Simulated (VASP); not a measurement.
Input of a VASP 6.6.1 run:

The input POSCAR:

```
BaTiO3
1.0
   -4.0601401400      0.0000000000     -4.0601401400
    0.0000000000     -4.0601401400      0.0000000000
   -4.0601401400      0.0000000000      4.0601401400
Ba Ti O
2 2 6
Direct
    0.0000000000      0.0000000000      0.0000000000
    0.5000000000      0.0000000000      0.5000000000
    0.0000000000      0.5000000000      0.5000000000
    0.5000000000      0.5000000000      0.0000000000
    0.7500000000      0.5000000000      0.2500000000
    0.2500000000      0.5000000000      0.7500000000
    0.0000000000      0.0000000000      0.5000000000
    0.5000000000      0.0000000000      0.0000000000
    0.7500000000      0.5000000000      0.7500000000
    0.2500000000      0.5000000000      0.2500000000
```

INCAR.step1

```
SYSTEM = BaTiO3
ALGO     = Normal         ! electronic algorithm
EDIFF    = 1E-5           ! SCF threshold, eV
ENCUT    = 660            ! plane-wave cutoff, eV
GGA      = PE             ! functional
GGA_COMPAT= .False.      
ISMEAR   = 0              ! smearing method
LASPH    = .True.         ! aspherical terms in the spheres
LCHARG   = .False.        ! write CHGCAR
LDAU     = .True.         ! DFT+U
LDAUJ    = 0 0 0        
LDAUL    = -1 2 -1        ! shell
LDAUTYPE = 2            
LDAUU    = 0 5.52 0       ! U, eV
LMAXMIX  = 4              ! l up to which the mixer works
LREAL    = .False.        ! projectors in reciprocal space
LWAVE    = .True.         ! write WAVECAR
NBANDS   = 51             ! bands
NELM     = 200            ! most SCF steps
PREC     = Accurate       ! precision mode
SIGMA    = 0.0126         ! smearing width, eV
```

File INCAR.step2:

```
SYSTEM = BaTiO3
ALGO     = Normal         ! electronic algorithm
EDIFF    = 1E-6           ! SCF threshold, eV
ENCUT    = 660            ! plane-wave cutoff, eV
GGA_COMPAT= .False.      
ISIF     = 2              ! what is computed and relaxed
ISMEAR   = 0              ! smearing method
ISTART   = 1            
LASPH    = .True.         ! aspherical terms in the spheres
LCHARG   = .False.        ! write CHGCAR
LDAU     = .True.         ! DFT+U
LDAUJ    = 0 0 0        
LDAUL    = -1 2 -1        ! shell
LDAUPRINT= 1            
LDAUTYPE = 2            
LDAUU    = 0 5.52 0       ! U, eV
LMAXMIX  = 4              ! l up to which the mixer works
LMIXTAU  = .True.       
LREAL    = .False.        ! projectors in reciprocal space
LWAVE    = .False.        ! write WAVECAR
METAGGA  = R2SCAN         ! meta-GGA
NBANDS   = 51             ! bands
NELM     = 200            ! most SCF steps
PREC     = Accurate       ! precision mode
SIGMA    = 0.0126         ! smearing width, eV
```

The input KPOINTS:

```
k-points
0
Gamma
  5 6 5
  0 0 0
```

Potentials or basis: VASP PAW PBE potentials, release 64 (Ba_sv, Ti_sv, O).

Run with:

```sh
$ cat potpaw_PBE.64/Ba_sv/POTCAR potpaw_PBE.64/Ti_sv/POTCAR potpaw_PBE.64/O/POTCAR > POTCAR
$ cp INCAR.step1 INCAR
$ mpirun -np 1 vasp_std > vasp.out
$ cp INCAR.step2 INCAR
$ mpirun -np 1 vasp_std > vasp.out
```

(1) Estimate the band gap on the k mesh.

(2) Estimate the pressure.

Answers

(1) 2.77 eV.

(2) -2.7 GPa.

Caveat: the PAW data sets were made with another functional, which shifts forces and pressure a little; spin-orbit coupling is left out, which moves the levels of the heavy elements.

Time and hardware: the r2SCAN+U single point behind this (10 atoms in its input) took 25 min on one MPI rank of virtual AMD Turin. The host was shared with other jobs.
